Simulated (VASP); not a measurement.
Li3Pb, 4 atoms in the cell. It takes space group Fm-3m (No. 225, cubic). Conventional cell: a = 6.503 Å, b = 6.503 Å, c = 6.503 Å, α = 90.00°, β = 90.00°, γ = 90.00°. Within 3.7 Å of Li (site symmetry m-3m) lie 8 Li at 2.82 Å and 6 Pb at 3.25 Å. Within 3.7 Å of Li (site symmetry -43m) lie 10 Li at 2.82 to 3.25 Å and 4 Pb at 2.82 Å. Within 3.7 Å of Pb (site symmetry m-3m) lie 14 Li at 2.82 to 3.25 Å. 

```yaml
Program: VASP 6.6.1
Task: single point
Functional: LDA
Potentials_or_basis: VASP PAW LDA potentials, release 64 (Li_sv, Pb_d)
Cutoff: 750 eV
k_mesh: 5 × 5 × 5
Occupations: methfessel-paxton, width 0.05 eV
Spin: no spin polarisation
Dipole_correction: no
Further_INCAR_settings: ALGO = Normal; EDIFF = 1e-06; NBANDS = 20
```

Potentials or basis: VASP PAW LDA potentials, release 64 (Li_sv, Pb_d).

Run with:

```sh
$ cat potpaw_LDA.64/Li_sv/POTCAR potpaw_LDA.64/Pb_d/POTCAR > POTCAR
$ mpirun -np 1 vasp_std > vasp.out
```

Hardware: 1 thread of AMD EPYC 7R13, on a shared host.

Task: Estimate the wall time of this run.

Result: Wall time 50 s on 1 thread of AMD EPYC 7R13, with other jobs on the host, peak memory 0.21 GiB. Counts: scf iterations 11, k points 10.
